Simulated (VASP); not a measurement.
# MgZr2N4 (P4/mmm) in VASP: single point with PBE

Aim: the single point of MgZr2N4 with PBE.

All numbers are computed with VASP 6.6.1; they aren't measurements. Logs are shortened: lines on timing, memory, paths and dates and some standing lists are left out, and cuts for length are marked.

### Step 1. The cell of the first run

It takes space group P4/mmm (No. 123, tetragonal). The conventional cell has a = 3.840 Å, b = 3.840 Å, c = 5.386 Å, α = 90.00°, β = 90.00°, γ = 90.00°. Within 3.1 Å of Mg (site symmetry 4/mmm) lie 8 N at 2.31 Å and 6 Zr at 2.69 to 2.72 Å. Within 3.1 Å of Zr (site symmetry 4/mmm) lie 8 N at 2.31 Å and 4 Mg at 2.72 Å. Zr (site symmetry 4/mmm) has 8 N at 2.38 Å and 2 Mg at 2.69 Å within 3.1 Å. Within 3.1 Å of N (site symmetry 2mm) lie 2 Mg at 2.31 Å and 4 Zr at 2.31 to 2.38 Å and 6 N at 2.58 to 2.80 Å.

The cell was generated, and may not be a known phase.

### Step 2. Single point, PBE

Contents of INCAR:

```
SYSTEM = MgZr2N4
ALGO     = Normal         ! electronic algorithm
EDIFF    = 1E-6           ! SCF threshold, eV
ENCUT    = 600            ! plane-wave cutoff, eV
GGA      = PE             ! functional
GGA_COMPAT= .FALSE.      
ISIF     = 2              ! what is computed and relaxed
ISMEAR   = 0              ! smearing method
LASPH    = .TRUE.         ! aspherical terms in the spheres
LCHARG   = .FALSE.        ! write CHGCAR
LREAL    = .FALSE.        ! projectors in reciprocal space
LWAVE    = .FALSE.        ! write WAVECAR
NBANDS   = 32             ! bands
NELM     = 120            ! most SCF steps
PREC     = Accurate       ! precision mode
SIGMA    = 0.2            ! smearing width, eV
```

Contents of KPOINTS:

```
k-points
0
G
  4 4 3
  0 0 0
```

Contents of POSCAR:

```
MgZr2N4
1.0
    3.8399960371      0.0000000000      0.0000000000
    0.0000000000      3.8399960371      0.0000000000
    0.0000000000      0.0000000000      5.3863975995
Mg Zr N
1 2 4
Direct
    0.5000000000      0.5000000000      0.0000000000
    0.0000000000      0.0000000000      0.0000000000
    0.5000000000      0.5000000000      0.5000000000
    0.0000000000      0.5000000000      0.2398555047
    0.5000000000      0.0000000000      0.7601444953
    0.0000000000      0.5000000000      0.7601444953
    0.5000000000      0.0000000000      0.2398555047
```

Potentials or basis: VASP PAW PBE potentials, release 64 (Mg, Zr_sv, N).

Launch:

```sh
$ cat potpaw_PBE.64/Mg/POTCAR potpaw_PBE.64/Zr_sv/POTCAR potpaw_PBE.64/N/POTCAR > POTCAR
$ mpirun -np 1 vasp_std > vasp.out
```

OUTCAR:

```text
SYSTEM = MgZr2N4
   EDIFF = 1E-6
   ENCUT = 600
   GGA = PE
   ISIF = 2
   ISMEAR = 0
   LASPH = .TRUE.
   LREAL = .FALSE.
   NELM = 120
   PREC = Accurate

 ion  position               nearest neighbor table
   1  0.500  0.500  0.000-   4 2.31   5 2.31   6 2.31   7 2.31   5 2.31   7 2.31   4 2.31   6 2.31
                             3 2.69   3 2.69   2 2.72   2 2.72   2 2.72   2 2.72
   2  0.000  0.000  0.000-   4 2.31   5 2.31   6 2.31   7 2.31   4 2.31   6 2.31   5 2.31   7 2.31
                             1 2.72   1 2.72   1 2.72   1 2.72   3 3.82   3 3.82   3 3.82   3 3.82
   3  0.500  0.500  0.500-   4 2.38   5 2.38   6 2.38   7 2.38   5 2.38   7 2.38   4 2.38   6 2.38
                             1 2.69   1 2.69   2 3.82   2 3.82   2 3.82   2 3.82   2 3.82   2 3.82
   4  0.000  0.500  0.240-   1 2.31   2 2.31   2 2.31   1 2.31   3 2.38   3 2.38
   5  0.500  0.000  0.760-   1 2.31   2 2.31   1 2.31   2 2.31   3 2.38   3 2.38
   6  0.000  0.500  0.760-   1 2.31   2 2.31   2 2.31   1 2.31   3 2.38   3 2.38
   7  0.500  0.000  0.240-   1 2.31   2 2.31   1 2.31   2 2.31   3 2.38   3 2.38

  LATTYP: Found a simple tetragonal cell.
 ALAT       =     3.8399960371
 C/A-ratio  =     1.4027091558

  Lattice vectors:

 A1 = (   3.8399960371,   0.0000000000,   0.0000000000)
 A2 = (   0.0000000000,   3.8399960371,   0.0000000000)
 A3 = (   0.0000000000,   0.0000000000,   5.3863975995)

Analysis of symmetry for initial positions (statically):
=====================================================================
 Subroutine PRICEL returns:
 Original cell was already a primitive cell.

 Routine SETGRP: Setting up the symmetry group for a
 simple tetragonal supercell.

 Subroutine GETGRP returns: Found 16 space group operations
 (whereof 16 operations were pure point group operations)
 out of a pool of 16 trial point group operations.

The static configuration has the point symmetry D_4h.

Analysis of symmetry for dynamics (positions and initial velocities):
=====================================================================
 Subroutine PRICEL returns:
 Original cell was already a primitive cell.

 Routine SETGRP: Setting up the symmetry group for a
 simple tetragonal supercell.

 Subroutine GETGRP returns: Found 16 space group operations
 (whereof 16 operations were pure point group operations)
 out of a pool of 16 trial point group operations.

The dynamic configuration has the point symmetry D_4h.

 Subroutine INISYM returns: Found 16 space group operations
 (whereof 16 operations are pure point group operations),
 and found     1 'primitive' translations
[... 97 lines left out ...]
   NFREE  =      0    steps in history (QN), initial steepest desc. (CG)
   ISIF   =      2    stress and relaxation
   ISYM   =      2    0-nonsym 1-usesym 2-fastsym
   POTIM  = 0.5000    time-step for ionic-motion
   TEBEG  =    0.0;   TEEND  =   0.0 temperature during run
   PSTRESS=    0.0 pullay stress
   NELECT =      46.0000    total number of electrons
   NUPDOWN=      -1.0000    fix difference up-down
   EMIN   =  10.00;   EMAX   =-10.00  energy-range for DOS
   EFERMI =   0.00;   METHOD = LEGACY
   ISMEAR =     0;   SIGMA  =   0.20  broadening in eV -4-tet -1-fermi 0-gaus
   EFERMI_NEDOS =   21; number of points for ismear=-14 and -15
   IALGO  =     38    algorithm
   IMIX   =      4    mixing-type and parameters
     AMIX     =   0.40;   BMIX     =  1.00
     AMIX_MAG =   1.60;   BMIX_MAG =  1.00
  volume/ion in A,a.u.               =      11.35        76.57
  Fermi-wavevector in a.u.,A,eV,Ry     =   1.364607  2.578732 25.336103  1.862151
  Thomas-Fermi vector in A             =   2.490908
   LORBIT       =      0    0 simple, 1 ext, 2 COOP (PROOUT), +10 PAW based schemes
   GGA     = PE    functional components
   LHFCALC =     F    Hartree Fock is set to
   AEXX    =    0.0000 exact exchange contribution
   IVDW    =     0    specifies the selected vdW correction
   LEPSILON=     F    determine dielectric tensor
   LRPA    =     F    only Hartree local field effects (RPA)
 non-spin polarized calculation
 Gauss-broadening in eV      SIGMA  =   0.20
  energy-cutoff  :      600.00
  volume of cell :       79.43
 maximum number of plane-waves:      2669
 NGX is ok and might be reduce to    32
   NGX = 15   NGY = 15   NGZ = 21

 number of electron      45.9999994 magnetization

 Free energy of the ion-electron system (eV)
  ---------------------------------------------------
  ext. energy  EPLUGINS =         0.00000000
  ---------------------------------------------------
  free energy    TOTEN  =       -54.58459169 eV

  energy without entropy =      -54.51032007  energy(sigma->0) =      -54.54745588

 E-fermi :   7.6377     XC(G=0): -11.7133

 val. band max:        7.6116768191   @ k =   0.5000   0.2500   0.0000
 cond. band min:       7.6939593324   @ k =   0.2500   0.2500   0.0000
 fundamental gap:      0.0822825134
 Fermi energy:         7.6376543069

 k-point     1 :       0.0000    0.0000    0.0000
  band No.  band energies     occupation
      1     -41.2404      2.00000
      2     -40.6860      2.00000
      3     -19.4900      2.00000
      4     -19.1208      2.00000
      5     -19.1208      2.00000
      6     -18.8222      2.00000
[... 409 lines left out ...]
     31      13.3181      0.00000
     32      13.3182      0.00000

------------------------ aborting loop because EDIFF is reached ----------------------------------------

  FORCE on cell =-STRESS in cart. coord.  units (eV):
  Direction    XX          YY          ZZ          XY          YZ          ZX
  --------------------------------------------------------------------------------------
  -------------------------------------------------------------------------------------
  Total       -0.0627294     -0.0627294     -0.0311847      0.0000000      0.0000000      0.0000000
  in kB       -1.2653824     -1.2653824     -0.6290594      0.0000000      0.0000000      0.0000000
  external PRESSURE =      -1.0532748 kB  Pullay stress =       0.0000000 kB

 VOLUME and BASIS-vectors are now :
 -----------------------------------------------------------------------------
  energy-cutoff  :      600.00
  volume of cell :       79.43
      direct lattice vectors                 reciprocal lattice vectors
     3.839996037  0.000000000  0.000000000     0.260416935  0.000000000  0.000000000
     0.000000000  3.839996037  0.000000000     0.000000000  0.260416935  0.000000000
     0.000000000  0.000000000  5.386397600     0.000000000  0.000000000  0.185652838

 POSITION                                       TOTAL-FORCE (eV/Angst)
 -----------------------------------------------------------------------------------
      1.92000      1.92000      0.00000         0.000000     -0.000000      0.000000
      0.00000      0.00000      0.00000         0.000000     -0.000000      0.000000
      1.92000      1.92000      2.69320         0.000000     -0.000000      0.000000
      0.00000      1.92000      1.29196        -0.000000      0.000000     -0.005497
      1.92000      0.00000      4.09444         0.000000      0.000000      0.005497
      0.00000      1.92000      4.09444         0.000000     -0.000000      0.005497
      1.92000      0.00000      1.29196        -0.000000      0.000000     -0.005497
 -----------------------------------------------------------------------------------
    total drift:                                0.000000      0.000000     -0.000000

  FREE ENERGIE OF THE ION-ELECTRON SYSTEM (eV)
  ---------------------------------------------------
  free  energy   TOTEN  =       -54.5845916863 eV

  energy  without entropy=      -54.5103200672  energy(sigma->0) =      -54.54745588
```

stdout:

```text
POSCAR found type information on POSCAR MgZrN
 POSCAR found :  3 types and       7 ions
 scaLAPACK will be used
 LDA part: xc-table for (Slater+PW92), standard interpolation
 POSCAR, INCAR and KPOINTS ok, starting setup
 FFT: planning ... GRIDC
 FFT: planning ... GRID_SOFT
 FFT: planning ... GRID
 WAVECAR not read
 entering main loop
```

It took 38 s on 1 thread of Intel Xeon 8481C, shared host; peak memory 0.23 GiB.

What came out:

| Property | Result |
| --- | --- |
| Free energy | -54.5846 eV |
| Pressure | -0.1 GPa |
| Largest force | 0.005 eV/Å |
| Band gap on the k mesh | zero (bands 23 and 24 overlap by 1.49 eV) |

Forces on the atoms (eV/Å):
```
Mg   0.000  0.000  0.000
Zr   0.000  0.000  0.000
Zr   0.000  0.000  0.000
N    0.000  0.000 -0.005
N    0.000  0.000  0.005
N    0.000  0.000  0.005
N    0.000  0.000 -0.005
```

Levels at points of the mesh, in eV from the Fermi level:
```
           k point  band 20  band 21  band 22  band 23  band 24  band 25
(0.00, 0.00, 0.00)    -0.89     0.20     0.20     0.33     1.06     1.16
(0.50, 0.00, 0.00)    -1.84    -1.67    -1.00     0.18     0.26     2.21
(0.50, 0.50, 0.00)    -0.89    -0.75    -0.75     0.86     1.19     2.14
```

Caveat: the k points lie up to 0.41 Å⁻¹ apart, too coarse for converged energies and pressures of a metal.

The gap in the log of VASP goes by the Fermi energy; the results here count the filled bands.